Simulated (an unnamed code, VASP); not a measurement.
# One calculation of Si4Se3, two programs

```
CELL_PARAMETERS angstrom
6.04030 0.00000 0.00000
-3.02015 5.23105 0.00000
0.00000 0.00000 4.49080
ATOMIC_POSITIONS crystal
Si 0.00000 0.00000 0.25295
Si 0.00000 0.00000 0.74705
Si 0.33333 0.66667 0.50000
Si 0.66667 0.33333 0.50000
Se 0.50000 0.00000 0.00000
Se 0.00000 0.50000 0.00000
Se 0.50000 0.50000 0.00000
```

Change from the starting cell: species swapped into the Hf4Al3 type (P6/mmm, No. 191).

Alike in both runs: functional PBE; k mesh 4 × 4 × 3; occupations gaussian, width 0.2 eV; no spin polarisation.

The unnamed code relaxed the structure, and its values are those at the end. VASP's run is a single point on that final structure, the one shown.

|  | VASP | unnamed code |
| --- | --- | --- |
| version | VASP 6.6.1 | unnamed code |
| potentials or method | VASP PAW PBE potentials, release 64 (Si, Se) | scalar-relativistic, plane waves, PAW |
| plane-wave cutoff (eV) | 500 | 420 |
| valence electrons in the cell | 34 | 64 |

```csv
,VASP,unnamed code,unnamed code less VASP
gap on the k mesh at the Fermi level (eV),none,none,-
pressure (GPa),0.0,0.0,0.00
rms of the force components (eV/Å),0.004,0.005,+0.0005
```

A gap of «none» marks a metal or a gap that the smearing closes. With one functional, cell and mesh, what is left measures potentials, basis and numerics. VASP's potentials hold 34 valence electrons a cell and the unnamed code's 64, so a difference there can come from the potentials and not from the codes.

The k mesh is coarse, so the values compare programs but aren't converged.

Run times:

|  | unnamed code | VASP |
| --- | --- | --- |
| wall time | 80 s | not given |
| run on | 1 thread | 1 core |
| processor | Intel Xeon at 2.5 GHz (Skylake/Cascade Lake) | Intel Xeon 8259CL |
| launch command | `dft run input.yaml --threads 1 --pin off --max-ram 2560MiB --backend cpu --events-out ev --progress --plain --runs-dir out` | `mpirun -np 1 vasp_std > vasp.out` |

Each run was timed once on a host shared with other jobs, which can slow it. The unnamed code's time covers its whole relaxation, of 10 steps. The unnamed code was a development build.
